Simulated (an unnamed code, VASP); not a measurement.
# Ti: VASP beside the unnamed code

```xyz
1
Lattice="0.0000 2.0300 2.0909 2.0300 0.0000 2.0909 2.0300 2.0300 0.0000" Properties=species:S:1:pos:R:3 pbc="T T T"
Ti    0.0000    0.0000    0.0000
```

Change from the starting cell: strain +0.000 along x and y, +0.030 along z, atoms carried along.

Alike in both runs: task single point; functional r2SCAN; k mesh 20 × 20 × 20; occupations gaussian, width 0.15 eV; no spin polarisation.

|  | VASP | unnamed code |
| --- | --- | --- |
| version | VASP 6.6.1 | unnamed code |
| potentials or method | VASP PAW PBE potentials, release 64 (Ti_sv) | scalar-relativistic, plane waves, PAW |
| plane-wave cutoff (eV) | 520 | 500 |
| valence electrons in the cell | 12 | 12 |

|  | VASP | unnamed code | unnamed code less VASP |
| --- | --- | --- | --- |
| gap on the k mesh at the Fermi level (eV) | none | none | - |
| pressure (GPa) | 1.3 | 0.9 | -0.39 |
| traceless stress, the component that is largest in VASP (GPa) | -0.66 | -0.66 | +0.005 |

VASP's potentials were made for PBE, not for r2SCAN. A gap of «none» marks a metal or a gap that the smearing closes. With one functional, cell and mesh, what is left measures potentials, basis and numerics.

Run times:

|  | VASP | unnamed code |
| --- | --- | --- |
| wall time | not given | 12 s |
| run on | 1 core | 1 thread |
| processor | Intel Xeon Platinum 8488C (Sapphire Rapids) | Arm Neoverse V2 |
| launch command | `mpirun -np 1 vasp_std > vasp.out` | `dft run input.yaml --threads 1 --pin off --max-ram 2560MiB --backend cpu --events-out ev --progress --plain --runs-dir out` |

Each run was timed once on a shared host, so it is rough. A time includes anything else that the run computed. The unnamed code was a development build. These times show the scale of the cost.
